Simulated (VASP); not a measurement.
# Zr2ScF3 (P3m1) in VASP: single point with PBE

Aim: the single point of Zr2ScF3 with PBE.

Everything below comes from runs of VASP 6.6.1. Logs are shortened: lines on timing, memory, paths and dates and some standing lists are left out, and cuts for length are marked.

**1. The cell of the first run**

Symmetry: P3m1, No. 156, trigonal system. Conventional cell: a = 3.426 Å, b = 3.426 Å, c = 10.707 Å, α = 90.00°, β = 90.00°, γ = 120.00°. Within 4.4 Å of Zr (site symmetry 3m) lie 9 Zr at 3.08 to 3.43 Å and 7 F at 3.49 to 4.30 Å and 3 Sc at 3.84 Å. Zr (site symmetry 3m) has 3 F at 2.34 Å and 3 Zr at 3.08 Å within 3.1 Å. Within 2.7 Å of Sc (site symmetry 3m) lie 6 F at 2.02 to 2.22 Å. Within 2.7 Å of F (site symmetry 3m) lie 3 Sc at 2.02 Å and 3 F at 2.44 Å. F (site symmetry 3m) has 3 Sc at 2.22 Å and 3 F at 2.44 Å within 2.9 Å. F (site symmetry 3m) has 3 Zr at 2.34 Å within 3.1 Å.

**2. Single point, PBE**

Contents of INCAR:

```
PREC = Accurate
ENCUT = 600
EDIFF = 1E-6
ISMEAR = 0
SIGMA = 0.2
LREAL = F
LASPH = T
NELM = 120
ALGO = Normal
ISIF = 2
LWAVE = F
LCHARG = T
GGA = PE
LELF = T
LVHAR = T
NBANDS = 37
GGA_COMPAT = F
```

Contents of KPOINTS:

```
regular mesh
0
Gamma
  6 6 2
```

Contents of POSCAR:

```
Zr2ScF3
1.0
    3.4264941346      0.0000000000      0.0000000000
   -1.7132470673      2.9674309665      0.0000000000
    0.0000000000      0.0000000000     10.7067151041
Zr Sc F
2 1 3
Direct
    0.6666666667      0.3333333333      0.3235877994
    0.3333333333      0.6666666667      0.1031488623
    0.3333333333      0.6666666667      0.6306663099
    0.0000000000      0.0000000000      0.5919063963
    0.6666666667      0.3333333333      0.7254219474
    0.0000000000      0.0000000000     -0.0127313152
```

Potentials or basis: VASP PAW PBE potentials, release 64 (Zr_sv, Sc_sv, F).

The run is started by

```
$ cat potpaw_PBE.64/Zr_sv/POTCAR potpaw_PBE.64/Sc_sv/POTCAR potpaw_PBE.64/F/POTCAR > POTCAR
$ mpirun -np 1 vasp_std > vasp.out
```

OUTCAR:

```text
PREC = Accurate
   ENCUT = 600
   EDIFF = 1E-6
   ISMEAR = 0
   LREAL = F
   LASPH = T
   NELM = 120
   ISIF = 2
   GGA = PE

 ion  position               nearest neighbor table
   1  0.667  0.333  0.324-   2 3.08   2 3.08   2 3.08
   2  0.333  0.667  0.103-   6 2.34   6 2.34   6 2.34   1 3.08   1 3.08   1 3.08
   3  0.333  0.667  0.631-   4 2.02   4 2.02   4 2.02   5 2.22   5 2.22   5 2.22
   4  0.000  0.000  0.592-   3 2.02   3 2.02   3 2.02
   5  0.667  0.333  0.725-   3 2.22   3 2.22   3 2.22
   6  0.000  0.000  0.987-   2 2.34   2 2.34   2 2.34

  LATTYP: Found a hexagonal cell.
 ALAT       =     3.4264941346
 C/A-ratio  =     3.1246850815

  Lattice vectors:

 A1 = (   3.4264941346,   0.0000000000,   0.0000000000)
 A2 = (  -1.7132470673,   2.9674309665,   0.0000000000)
 A3 = (   0.0000000000,   0.0000000000,  10.7067151041)

Analysis of symmetry for initial positions (statically):
=====================================================================
 Subroutine PRICEL returns:
 Original cell was already a primitive cell.

 Routine SETGRP: Setting up the symmetry group for a
 hexagonal supercell.

 Subroutine GETGRP returns: Found  6 space group operations
 (whereof  6 operations were pure point group operations)
 out of a pool of 24 trial point group operations.

The static configuration has the point symmetry C_3v.

Analysis of symmetry for dynamics (positions and initial velocities):
=====================================================================
 Subroutine PRICEL returns:
 Original cell was already a primitive cell.

 Routine SETGRP: Setting up the symmetry group for a
 hexagonal supercell.

 Subroutine GETGRP returns: Found  6 space group operations
 (whereof  6 operations were pure point group operations)
 out of a pool of 24 trial point group operations.

The dynamic configuration has the point symmetry C_3v.

 Subroutine INISYM returns: Found  6 space group operations
 (whereof  6 operations are pure point group operations),
 and found     1 'primitive' translations

----------------------------------------------------------------------------------------

                                     Primitive cell

  volume of cell :     108.8646

  direct lattice vectors                    reciprocal lattice vectors
     3.426494135  0.000000000  0.000000000     0.291843488  0.168495916  0.000000000
    -1.713247067  2.967430966  0.000000000     0.000000000  0.336991833  0.000000000
     0.000000000  0.000000000 10.706715104     0.000000000  0.000000000  0.093399328

  length of vectors
     3.426494135  3.426494135 10.706715104     0.336991833  0.336991833  0.093399328

  position of ions in fractional coordinates (direct lattice)
     0.666666667  0.333333333  0.323587799
     0.333333333  0.666666667  0.103148862
     0.333333333  0.666666667  0.630666310
     0.000000000  0.000000000  0.591906396
     0.666666667  0.333333333  0.725421947
     0.000000000  0.000000000  0.987268685

  ion indices of the primitive-cell ions
   primitive index   ion index
                 1           1
                 2           2
                 3           3
                 4           4
                 5           5
                 6           6

----------------------------------------------------------------------------------------

 KPOINTS: regular mesh

Automatic generation of k-mesh.
 Grid dimensions read from file:
 generate k-points for:    6    6    2

 Generating k-lattice:

  Cartesian coordinates                     Fractional coordinates (reciprocal lattice)
     0.048640581  0.028082653  0.000000000     0.166666667  0.000000000  0.000000000
     0.000000000  0.056165305  0.000000000     0.000000000  0.166666667  0.000000000
     0.000000000  0.000000000  0.046699664     0.000000000  0.000000000  0.500000000

  Length of vectors
     0.056165305  0.056165305  0.046699664

  Shift w.r.t. Gamma in fractional coordinates (k-lattice)
     0.000000000  0.000000000  0.000000000

 Subroutine IBZKPT returns following result:
 ===========================================

 Found     14 irreducible k-points:

 Following reciprocal coordinates:
            Coordinates               Weight
  0.000000  0.000000  0.000000      1.000000
  0.166667 -0.000000  0.000000      6.000000
  0.333333 -0.000000  0.000000      6.000000
  0.500000 -0.000000  0.000000      3.000000
  0.166667  0.166667  0.000000      6.000000
  0.333333  0.166667  0.000000     12.000000
  0.333333  0.333333  0.000000      2.000000
  0.000000  0.000000  0.500000      1.000000
  0.166667 -0.000000  0.500000      6.000000
  0.333333 -0.000000  0.500000      6.000000
  0.500000 -0.000000  0.500000      3.000000
  0.166667  0.166667  0.500000      6.000000
  0.333333  0.166667  0.500000     12.000000
  0.333333  0.333333  0.500000      2.000000
   k-points           NKPTS =     14   k-points in BZ     NKDIM =     14   number of bands    NBANDS=     37
   number of dos      NEDOS =    301   number of ions     NIONS =      6
   total plane-waves  NPLWV =  70560
   dimension x,y,z NGX =    28 NGY =   28 NGZ =   90
   dimension x,y,z NGXF=    56 NGYF=   56 NGZF=  180
   ions per type =               2   1   3
   NGX,Y,Z   is equivalent  to a cutoff of  13.58, 13.58, 13.97 a.u.
   NGXF,Y,Z  is equivalent  to a cutoff of  27.17, 27.17, 27.95 a.u.
 SYSTEM =  unknown system
   PREC   = accura    normal or accurate (medium, high low for compatibility)
   ISTART =      0    job   : 0-new  1-cont  2-samecut
   ICHARG =      2    charge: 1-file 2-atom 10-const
   ISPIN  =      1    spin polarized calculation?
   LNONCOLLINEAR =      F non collinear calculations
   LSORBIT =      F    spin-orbit coupling
   LASPH  =      T    aspherical Exc in radial PAW
   ENCUT  =  600.0 eV  44.10 Ry    6.64 a.u.   6.84  6.84 21.38*2*pi/ulx,y,z
   NELM   =    120;   NELMIN=  2; NELMDL= -5     # of ELM steps
   EDIFF  = 0.1E-05   stopping-criterion for ELM
   LREAL  =      F    real-space projection
   EDIFFG = 0.1E-04   stopping-criterion for IOM
   NSW    =      0    number of steps for IOM
   IBRION =     -1    ionic relax: 0-MD 1-quasi-New 2-CG
   NFREE  =      0    steps in history (QN), initial steepest desc. (CG)
   ISIF   =      2    stress and relaxation
   ISYM   =      2    0-nonsym 1-usesym 2-fastsym
   POTIM  = 0.5000    time-step for ionic-motion
   TEBEG  =    0.0;   TEEND  =   0.0 temperature during run
   PSTRESS=    0.0 pullay stress
   NELECT =      56.0000    total number of electrons
   NUPDOWN=      -1.0000    fix difference up-down
   EMIN   =  10.00;   EMAX   =-10.00  energy-range for DOS
   EFERMI =   0.00;   METHOD = LEGACY
   ISMEAR =     0;   SIGMA  =   0.20  broadening in eV -4-tet -1-fermi 0-gaus
   EFERMI_NEDOS =   21; number of points for ismear=-14 and -15
   IALGO  =     38    algorithm
   IMIX   =      4    mixing-type and parameters
     AMIX     =   0.40;   BMIX     =  1.00
     AMIX_MAG =   1.60;   BMIX_MAG =  1.00
  volume/ion in A,a.u.               =      18.14       122.44
  Fermi-wavevector in a.u.,A,eV,Ry     =   1.311722  2.478796 23.410392  1.720615
  Thomas-Fermi vector in A             =   2.442164
   LORBIT       =      0    0 simple, 1 ext, 2 COOP (PROOUT), +10 PAW based schemes
   GGA     = PE    functional components
   LHFCALC =     F    Hartree Fock is set to
   AEXX    =    0.0000 exact exchange contribution
   IVDW    =     0    specifies the selected vdW correction
   LEPSILON=     F    determine dielectric tensor
   LRPA    =     F    only Hartree local field effects (RPA)
 non-spin polarized calculation
 Gauss-broadening in eV      SIGMA  =   0.20
  energy-cutoff  :      600.00
  volume of cell :      108.86
 maximum number of plane-waves:      3644
 NGX is ok and might be reduce to    28

 number of electron      55.9999993 magnetization

 Free energy of the ion-electron system (eV)
  ---------------------------------------------------
  ext. energy  EPLUGINS =         0.00000000
  ---------------------------------------------------
  free energy    TOTEN  =       -42.02537397 eV

  energy without entropy =      -41.97295657  energy(sigma->0) =      -41.99916527

 E-fermi :   5.7739     XC(G=0):  -9.7282

 val. band max:        5.7011801395   @ k =   0.1667  -0.0000   0.0000
 cond. band min:       5.9277803099   @ k =   0.3333   0.1667   0.5000
 fundamental gap:      0.2266001704
 Fermi energy:         5.7739083061

 k-point     1 :       0.0000    0.0000    0.0000
  band No.  band energies     occupation
      1     -45.6502      2.00000
      2     -43.9210      2.00000
      3     -43.2539      2.00000
      4     -24.3065      2.00000
      5     -24.3065      2.00000
      6     -24.2673      2.00000
[... 29 lines left out ...]
     36       8.1539      0.00000
     37       8.1541      0.00000

 k-point     2 :       0.1667   -0.0000    0.0000
  band No.  band energies     occupation
      1     -45.6398      2.00000
      2     -43.9093      2.00000
      3     -43.2449      2.00000
      4     -24.6618      2.00000
      5     -24.3273      2.00000
      6     -24.2139      2.00000
[... 29 lines left out ...]
     36       7.8552      0.00000
     37       8.3579      0.00000

 k-point     3 :       0.3333   -0.0000    0.0000
  band No.  band energies     occupation
      1     -45.6188      2.00000
      2     -43.8857      2.00000
      3     -43.2271      2.00000
      4     -25.1669      2.00000
      5     -24.3687      2.00000
      6     -24.1268      2.00000
[... 29 lines left out ...]
     36       8.3543      0.00000
     37       8.4735      0.00000

 k-point     4 :       0.5000   -0.0000    0.0000
  band No.  band energies     occupation
      1     -45.6082      2.00000
      2     -43.8739      2.00000
      3     -43.2181      2.00000
      4     -25.3715      2.00000
      5     -24.3892      2.00000
      6     -24.0805      2.00000
[... 29 lines left out ...]
     36       8.6312      0.00000
     37       9.1126      0.00000
[... 283 lines left out ...]
      1     -45.6240      2.00000
      2     -43.8916      2.00000
      3     -43.2315      2.00000
      4     -25.0184      2.00000
      5     -24.4143      2.00000
      6     -24.1442      2.00000
[... 29 lines left out ...]
     36       8.2668      0.00000
     37       8.5275      0.00000

 k-point    13 :       0.3333    0.1667    0.5000
  band No.  band energies     occupation
      1     -45.6082      2.00000
      2     -43.8739      2.00000
      3     -43.2181      2.00000
      4     -25.2871      2.00000
      5     -24.5170      2.00000
      6     -24.0837      2.00000
[... 29 lines left out ...]
     36       8.2586      0.00000
     37       8.6356      0.00000

 k-point    14 :       0.3333    0.3333    0.5000
  band No.  band energies     occupation
      1     -45.6030      2.00000
      2     -43.8680      2.00000
      3     -43.2136      2.00000
      4     -25.2762      2.00000
      5     -24.6749      2.00000
      6     -24.0676      2.00000
[... 29 lines left out ...]
     36       8.4656      0.00000
     37       8.5500      0.00000

------------------------ aborting loop because EDIFF is reached ----------------------------------------

  FORCE on cell =-STRESS in cart. coord.  units (eV):
  Direction    XX          YY          ZZ          XY          YZ          ZX
  --------------------------------------------------------------------------------------
  -------------------------------------------------------------------------------------
  Total        0.2730738      0.2730738      0.0913885      0.0000000      0.0000000      0.0000000
  in kB        4.0188684      4.0188684      1.3449779      0.0000000      0.0000000      0.0000000
  external PRESSURE =       3.1275716 kB  Pullay stress =       0.0000000 kB

 VOLUME and BASIS-vectors are now :
 -----------------------------------------------------------------------------
  energy-cutoff  :      600.00
  volume of cell :      108.86
      direct lattice vectors                 reciprocal lattice vectors
     3.426494135  0.000000000  0.000000000     0.291843488  0.168495916  0.000000000
    -1.713247067  2.967430966  0.000000000     0.000000000  0.336991833  0.000000000
     0.000000000  0.000000000 10.706715104     0.000000000  0.000000000  0.093399328

 POSITION                                       TOTAL-FORCE (eV/Angst)
 -----------------------------------------------------------------------------------
      1.71325      0.98914      3.46456         0.000000      0.000000     -0.003424
     -0.00000      1.97829      1.10439        -0.000000      0.000000      0.026617
     -0.00000      1.97829      6.75236         0.000000     -0.000000     -0.016339
      0.00000      0.00000      6.33737        -0.000000      0.000000     -0.041085
      1.71325      0.98914      7.76689         0.000000      0.000000      0.051786
      0.00000      0.00000     10.57040        -0.000000      0.000000     -0.017556
 -----------------------------------------------------------------------------------
    total drift:                               -0.000001      0.000001     -0.000281

  FREE ENERGIE OF THE ION-ELECTRON SYSTEM (eV)
  ---------------------------------------------------
  free  energy   TOTEN  =       -42.0253739701 eV

  energy  without entropy=      -41.9729565711  energy(sigma->0) =      -41.99916527
```

Wall time 2.3 min (1 thread of Intel Xeon 8481C, shared host); peak memory 0.28 GiB.

What came out:

- Free energy: -42.0254 eV
- Pressure: 0.3 GPa
- Largest force: 0.052 eV/Å
- Band gap on the k mesh: zero (bands 28 and 29 overlap by 0.60 eV)

Forces on the atoms (eV/Å):
```
Zr   0.000  0.000 -0.003
Zr   0.000  0.000  0.027
Sc   0.000  0.000 -0.016
F    0.000  0.000 -0.041
F    0.000  0.000  0.052
F    0.000  0.000 -0.018
```

Stress tensor (GPa, compression positive):
```
0.40 0.00 0.00
0.00 0.40 0.00
0.00 0.00 0.13
```

Levels at points of the mesh, in eV from the Fermi level:
| k point | band 25 | band 26 | band 27 | band 28 | band 29 | band 30 | band 31 | band 32 |
| --- | --- | --- | --- | --- | --- | --- | --- | --- |
| (0.00, 0.00, 0.00) | -4.02 | -1.81 | -0.61 | 0.51 | 0.51 | 0.89 | 0.89 | 1.04 |
| (0.50, 0.00, 0.00) | -2.19 | -1.44 | -1.24 | -0.15 | 0.33 | 0.84 | 0.93 | 1.24 |
| (0.00, 0.00, 0.50) | -3.98 | -1.84 | -0.72 | 0.51 | 0.51 | 0.88 | 0.88 | 1.04 |
| (0.50, 0.00, 0.50) | -2.18 | -1.44 | -1.24 | -0.16 | 0.31 | 0.84 | 0.99 | 1.24 |

The gap in the log of VASP goes by the Fermi energy; the results here count the filled bands.